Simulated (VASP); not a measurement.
Mg3O4, 7 atoms in the cell. The cell holds a slab with vacuum, 7 atoms: a = 3.009 Å, b = 3.009 Å, c = 24.140 Å, α = 90.00°, β = 90.00°, γ = 120.00°. 

```yaml
Program: VASP 6.6.1
Task: single point
Functional: PBE
Potentials_or_basis: VASP PAW PBE potentials, release 64 (O, Mg)
Cutoff: 520 eV
k_mesh: 9 × 9 × 1
Occupations: gaussian, width 0.05 eV
Spin: no spin polarisation
Dipole_correction: yes
Further_INCAR_settings: ALGO = Normal; EDIFF = 1e-06; NBANDS = 24; NELMDL = -8
```

Potentials or basis: VASP PAW PBE potentials, release 64 (O, Mg).

Run with:

```sh
$ cat potpaw_PBE.64/O/POTCAR potpaw_PBE.64/Mg/POTCAR > POTCAR
$ mpirun -np 1 vasp_std > vasp.out
```

Hardware: 1 thread of Intel(R) Xeon(R) Processor (Emerald Rapids), with other jobs on the host.

Problem. Estimate the wall time of this run.

Solution. Wall time 3 min on 1 thread of Intel(R) Xeon(R) Processor (Emerald Rapids), on a shared host, peak memory 0.33 GiB. Counts: scf iterations 41, k points 12.
